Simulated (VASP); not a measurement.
# Ru (P-1) in VASP: single point with r2SCAN

Aim: the single point of Ru with r2SCAN.

Program: VASP 6.6.1. These are calculated values, not measurements. Logs are shortened: lines on timing, memory, paths and dates and some standing lists are left out, and cuts for length are marked.

## Step 1: The cell of the first run

The typed cell holds 1 atom: a = 2.594 Å, b = 2.639 Å, c = 2.808 Å, α = 59.25°, β = 62.05°, γ = 87.72°.

## Step 2: Single point, r2SCAN

Contents of POSCAR:

```
Ru
1.0
    0.0521480000      2.5929810000      0.0216800000
    2.6385540000      0.0521480000     -0.0423090000
    1.3775120000      1.3060850000     -2.0698110000
Ru
1
Direct
    0.0451430000      0.0293080000      0.0598810000
```

Contents of INCAR.step1:

```
  ALGO = Normal
  EDIFF = 1E-5
  ENCUT = 550
  GGA = PE
  GGA_COMPAT = False
  ISMEAR = -1
  LASPH = True
  LCHARG = False
  LREAL = False
  LWAVE = True
  NBANDS = 13
  NELM = 120
  PREC = Accurate
  SIGMA = 0.1
```

Contents of INCAR.step2:

```
  ALGO = Normal
  EDIFF = 1E-6
  ENCUT = 550
  GGA_COMPAT = False
  ISIF = 2
  ISMEAR = -1
  ISTART = 1
  LASPH = True
  LCHARG = True
  LELF = True
  LMIXTAU = True
  LREAL = False
  LVHAR = True
  LWAVE = False
  METAGGA = R2SCAN
  NBANDS = 13
  NELM = 120
  PREC = Accurate
  SIGMA = 0.1
```

Contents of KPOINTS:

```
Automatic mesh
0
Gamma
  8 8 9
  0.5 0.5 0.5
```

Potentials or basis: VASP PAW PBE potentials, release 64 (Ru_pv).

Run with:

```bash
> cat potpaw_PBE.64/Ru_pv/POTCAR > POTCAR
> cp INCAR.step1 INCAR
> mpirun -np 1 vasp_std > vasp.out
> cp INCAR.step2 INCAR
> mpirun -np 1 vasp_std > vasp.out
```

OUTCAR:

```text
EDIFF = 1E-6
   ENCUT = 550
   ISIF = 2
   ISMEAR = -1
   ISTART = 1
   LASPH = True
   LREAL = False
   METAGGA = R2SCAN
   NELM = 120
   PREC = Accurate

 ion  position               nearest neighbor table
   1  0.045  0.029  0.060-

  LATTYP: Found a triclinic cell.
 ALAT       =     2.6394083951
 B/A-ratio  =     1.4295613729
 C/A-ratio  =     1.0217876008
 COS(alpha) =     0.0033842185
 COS(beta)  =     0.4461983339
 COS(gamma) =     0.7268168663

  Lattice vectors:

 A1 = (   2.6385540000,   0.0521480000,  -0.0423090000)
 A2 = (   2.6907020000,   2.6451290000,  -0.0206290000)
 A3 = (   1.2610420000,  -1.2539370000,   2.0275020000)

Analysis of symmetry for initial positions (statically):
=====================================================================
 Subroutine PRICEL returns:
 Original cell was already a primitive cell.

 Routine SETGRP: Setting up the symmetry group for a
 triclinic supercell.

 Subroutine GETGRP returns: Found  2 space group operations
 (whereof  1 operations were pure point group operations)
 out of a pool of  2 trial point group operations.

The static configuration has the point symmetry C_1 .
 The point group associated with its full space group is S_2 .

Analysis of symmetry for dynamics (positions and initial velocities):
=====================================================================
 Subroutine PRICEL returns:
 Original cell was already a primitive cell.

 Routine SETGRP: Setting up the symmetry group for a
 triclinic supercell.

 Subroutine GETGRP returns: Found  2 space group operations
 (whereof  1 operations were pure point group operations)
 out of a pool of  2 trial point group operations.

The dynamic configuration has the point symmetry C_1 .
 The point group associated with its full space group is S_2 .

 Subroutine INISYM returns: Found  2 space group operations
 (whereof  1 operations are pure point group operations),
 and found     1 'primitive' translations

----------------------------------------------------------------------------------------

                                     Primitive cell

  volume of cell :      14.0804

  direct lattice vectors                    reciprocal lattice vectors
     0.052148000  2.592981000  0.021680000    -0.003741195  0.383728037  0.239648882
     2.638554000  0.052148000 -0.042309000     0.383179015 -0.009786754  0.248839802
     1.377512000  1.306085000 -2.069811000    -0.007871748  0.004219367 -0.485712258

  length of vectors
     2.593595941  2.639408395  2.808471989     0.452429872  0.456993638  0.485794365

  position of ions in fractional coordinates (direct lattice)
     0.045143000  0.029308000  0.059881000

  ion indices of the primitive-cell ions
   primitive index   ion index
                 1           1

----------------------------------------------------------------------------------------

 KPOINTS: Automatic mesh

Automatic generation of k-mesh.
 Grid dimensions read from file:
 generate k-points for:    8    8    9

 Generating k-lattice:

  Cartesian coordinates                     Fractional coordinates (reciprocal lattice)
    -0.000467649  0.047966005  0.029956110     0.125000000 -0.000000000  0.000000000
     0.047897377 -0.001223344  0.031104975     0.000000000  0.125000000  0.000000000
    -0.000874639  0.000468819 -0.053968029     0.000000000  0.000000000  0.111111111

  Length of vectors
     0.056553734  0.057124205  0.053977152

  Shift w.r.t. Gamma in fractional coordinates (k-lattice)
     0.500000000  0.500000000  0.500000000

 Subroutine IBZKPT returns following result:
 ===========================================

 Found    288 irreducible k-points:

 Following reciprocal coordinates:
            Coordinates               Weight
  0.062500  0.062500  0.055556      2.000000
  0.187500  0.062500  0.055556      2.000000
  0.312500  0.062500  0.055556      2.000000
  0.437500  0.062500  0.055556      2.000000
 -0.437500  0.062500  0.055556      2.000000
 -0.312500  0.062500  0.055556      2.000000
[... 16 lines left out ...]
 -0.187500  0.312500  0.055556      2.000000
 -0.062500  0.312500  0.055556      2.000000
 [... further k-points ...]
   k-points           NKPTS =    288   k-points in BZ     NKDIM =    288   number of bands    NBANDS=     13
   number of dos      NEDOS =    301   number of ions     NIONS =      1
   total plane-waves  NPLWV =   9600
   dimension x,y,z NGX =    20 NGY =   20 NGZ =   24
   dimension x,y,z NGXF=    40 NGYF=   40 NGZF=   48
   ions per type =               1
   NGX,Y,Z   is equivalent  to a cutoff of  12.82, 12.60, 14.21 a.u.
   NGXF,Y,Z  is equivalent  to a cutoff of  25.64, 25.19, 28.41 a.u.
 SYSTEM =  unknown system
   PREC   = accura    normal or accurate (medium, high low for compatibility)
   ISTART =      1    job   : 0-new  1-cont  2-samecut
   ICHARG =      0    charge: 1-file 2-atom 10-const
   ISPIN  =      1    spin polarized calculation?
   LNONCOLLINEAR =      F non collinear calculations
   LSORBIT =      F    spin-orbit coupling
   LASPH  =      T    aspherical Exc in radial PAW
   ENCUT  =  550.0 eV  40.42 Ry    6.36 a.u.   4.96  5.05  5.37*2*pi/ulx,y,z
   NELM   =    120;   NELMIN=  2; NELMDL=  0     # of ELM steps
   EDIFF  = 0.1E-05   stopping-criterion for ELM
   LREAL  =      F    real-space projection
[... 7 lines left out ...]
   TEBEG  =    0.0;   TEEND  =   0.0 temperature during run
   PSTRESS=    0.0 pullay stress
   NELECT =      14.0000    total number of electrons
   NUPDOWN=      -1.0000    fix difference up-down
   EMIN   =  10.00;   EMAX   =-10.00  energy-range for DOS
   EFERMI =   0.00;   METHOD = LEGACY
   ISMEAR =    -1;   SIGMA  =   0.10  broadening in eV -4-tet -1-fermi 0-gaus
   EFERMI_NEDOS =   21; number of points for ismear=-14 and -15
   IALGO  =     38    algorithm
   IMIX   =      4    mixing-type and parameters
     AMIX     =   0.40;   BMIX     =  1.00
     AMIX_MAG =   1.60;   BMIX_MAG =  1.00
  volume/ion in A,a.u.               =      14.08        95.02
  Fermi-wavevector in a.u.,A,eV,Ry     =   1.633978  3.087771 36.325996  2.669885
  Thomas-Fermi vector in A             =   2.725694
   LORBIT       =      0    0 simple, 1 ext, 2 COOP (PROOUT), +10 PAW based schemes
   METAGGA = R2SCAN    functional components
   LHFCALC =     F    Hartree Fock is set to
   AEXX    =    0.0000 exact exchange contribution
   IVDW    =     0    specifies the selected vdW correction
   LEPSILON=     F    determine dielectric tensor
   LRPA    =     F    only Hartree local field effects (RPA)
 non-spin polarized calculation
  energy-cutoff  :      550.00
  volume of cell :       14.08
 maximum number of plane-waves:       425
   NGX =  9   NGY = 11   NGZ = 11

 number of electron      14.0000000 magnetization

 Free energy of the ion-electron system (eV)
  ---------------------------------------------------
  ext. energy  EPLUGINS =         0.00000000
  ---------------------------------------------------
  free energy    TOTEN  =       -25.17166747 eV

  energy without entropy =      -25.12832444  energy(sigma->0) =      -25.14999595

 E-fermi :  12.0606     XC(G=0): -15.1394

 val. band max:       12.0545576397   @ k =  -0.3125   0.3125   0.5000
 cond. band min:      12.0621086959   @ k =   0.3125  -0.3125   0.1667
 fundamental gap:      0.0075510562
 Fermi energy:        12.0605935481

 k-point     1 :       0.0625    0.0625    0.0556
  band No.  band energies     occupation
      1     -31.8252      2.00000
      2     -31.7888      2.00000
      3     -31.7470      2.00000
      4       4.1849      2.00000
      5       8.6981      2.00000
      6       9.5453      2.00000
      7      10.3401      2.00000
      8      10.9571      1.99997
      9      12.4918      0.02645
     10      20.5393      0.00000
     11      28.3239      0.00000
     12      31.5416      0.00000
     13      33.3731      0.00000

 k-point     2 :       0.1875    0.0625    0.0556
  band No.  band energies     occupation
      1     -32.0646      2.00000
      2     -31.8368      2.00000
      3     -31.7936      2.00000
      4       5.2261      2.00000
      5       8.9413      2.00000
      6       9.3520      2.00000
      7      10.5227      2.00000
      8      11.1176      1.99984
      9      12.1544      0.56265
     10      20.5393      0.00000
     11      29.7364      0.00000
     12      30.0091      0.00000
     13      33.9151      0.00000

 k-point     3 :       0.3125    0.0625    0.0556
  band No.  band energies     occupation
      1     -32.4721      2.00000
      2     -31.9082      2.00000
      3     -31.8119      2.00000
      4       6.2030      2.00000
      5       9.1358      2.00000
      6       9.5355      2.00000
      7      10.4023      2.00000
      8      12.2432      0.27739
      9      12.7253      0.00259
     10      20.5393      0.00000
     11      26.6726      0.00000
     12      29.4990      0.00000
     13      35.5165      0.00000
[... 305 lines left out ...]
 k-point    23 :      -0.1875    0.3125    0.0556
  band No.  band energies     occupation
      1     -32.3382      2.00000
      2     -32.0015      2.00000
      3     -31.9628      2.00000
      4       6.7981      2.00000
      5       7.8581      2.00000
      6      10.0277      2.00000
      7      11.2423      1.99944
      8      11.7421      1.92056
      9      12.6854      0.00386
     10      20.5393      0.00000
     11      29.5261      0.00000
     12      30.1912      0.00000
     13      32.8365      0.00000

 k-point    24 :      -0.0625    0.3125    0.0556
  band No.  band energies     occupation
      1     -32.3660      2.00000
      2     -31.9700      2.00000
      3     -31.7764      2.00000
      4       6.3362      2.00000
      5       8.7408      2.00000
      6       9.2400      2.00000
      7      10.8162      1.99999
      8      11.8862      1.70240
      9      12.5835      0.01066
     10      20.5393      0.00000
     11      27.7957      0.00000
     12      29.9496      0.00000
     13      33.7382      0.00000

 [... further k-points ...]

------------------------ aborting loop because EDIFF is reached ----------------------------------------

  FORCE on cell =-STRESS in cart. coord.  units (eV):
  Direction    XX          YY          ZZ          XY          YZ          ZX
  --------------------------------------------------------------------------------------
  -------------------------------------------------------------------------------------
  Total       -0.1082546      0.7331990     -2.5130938     -0.4024505     -0.3058008      0.5490771
  in kB      -12.3180934     83.4293450   -285.9602606    -45.7940922    -34.7965061     62.4784642
  external PRESSURE =     -71.6163363 kB  Pullay stress =       0.0000000 kB

 VOLUME and BASIS-vectors are now :
 -----------------------------------------------------------------------------
  energy-cutoff  :      550.00
  volume of cell :       14.08
      direct lattice vectors                 reciprocal lattice vectors
     0.052148000  2.592981000  0.021680000    -0.003741195  0.383728037  0.239648882
     2.638554000  0.052148000 -0.042309000     0.383179015 -0.009786754  0.248839802
     1.377512000  1.306085000 -2.069811000    -0.007871748  0.004219367 -0.485712258

 POSITION                                       TOTAL-FORCE (eV/Angst)
 -----------------------------------------------------------------------------------
      0.16217      0.19679     -0.12420        -0.000000      0.000000      0.000000
 -----------------------------------------------------------------------------------
    total drift:                                0.000014     -0.000011     -0.000004

  FREE ENERGIE OF THE ION-ELECTRON SYSTEM (eV)
  ---------------------------------------------------
  free  energy   TOTEN  =       -25.1716674726 eV

  energy  without entropy=      -25.1283244363  energy(sigma->0) =      -25.14999595
```

Run time: 2.2 min. Hardware: 1 thread of Intel Xeon 8481C, shared host; peak memory 0.17 GiB.

What came out:

```yaml
Free_energy: -25.1717 eV
Pressure: -7.2 GPa
Band_gap_on_the_k_mesh: zero (bands 7 and 8 overlap by 3.04 eV)
```

Levels at points of the mesh, in eV from the Fermi level:
| k point | band 4 | band 5 | band 6 | band 7 | band 8 | band 9 | band 10 | band 11 |
| --- | --- | --- | --- | --- | --- | --- | --- | --- |
| (0.06, 0.06, 0.06) | -7.88 | -3.36 | -2.52 | -1.72 | -1.10 | 0.43 | 8.48 | 16.26 |

Caveat: the stress differs along the axes, from -29 to 8 GPa; an empty level that is flat over the whole mesh can mark a ghost state of the potentials, or a narrow d or f band; the PAW data sets were made with another functional, which shifts forces and pressure a little.
